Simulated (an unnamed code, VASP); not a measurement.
## One calculation of MgSc, two programs

```
Mg Sc
1.0
     3.59645    0.00000    0.00000
     0.00000    3.59645    0.00000
     0.00000    0.00000    3.59645
Mg Sc
1 1
Direct
  0.00000 0.00000 0.00000
  0.48395 0.48395 0.48395
```

Change from the starting cell: all Sc atoms moved -0.100 Å, as atom 2 along Cartesian [1 1 1].

Alike in both runs: task single point; functional LDA; k mesh 14 × 14 × 14; occupations gaussian, width 0.15 eV; no spin polarisation.

|  | VASP | unnamed code |
| --- | --- | --- |
| version | VASP 6.6.1 | unnamed code |
| potentials or method | VASP PAW LDA potentials, release 64 (Mg, Sc_sv), cutoff 520 eV | scalar-relativistic, plane waves, PAW |
| valence electrons in the cell | 13 | 21 |

The unnamed code gave:

* gap on the k mesh at the Fermi level (eV): none
* pressure (GPa): -3.3
* traceless stress, the component that is largest in VASP (GPa): 0.10
* rms of the force components (eV/Å): 0.204

Task: What did VASP give for the same quantities?

Result: gap on the k mesh at the Fermi level (eV): none; pressure (GPa): -3.5; traceless stress, the component that is largest in VASP (GPa): 0.09; rms of the force components (eV/Å): 0.206.

LDA's correlation is that of Perdew and Zunger in VASP and of Perdew and Wang (1992) in the unnamed code. Atom by atom the forces differ by 0.002 eV/Å (rms over components). A gap of «none» marks a metal or a gap that the smearing closes. VASP's potentials hold 13 valence electrons a cell and the unnamed code's 21, so a difference there can come from the potentials and not from the codes.
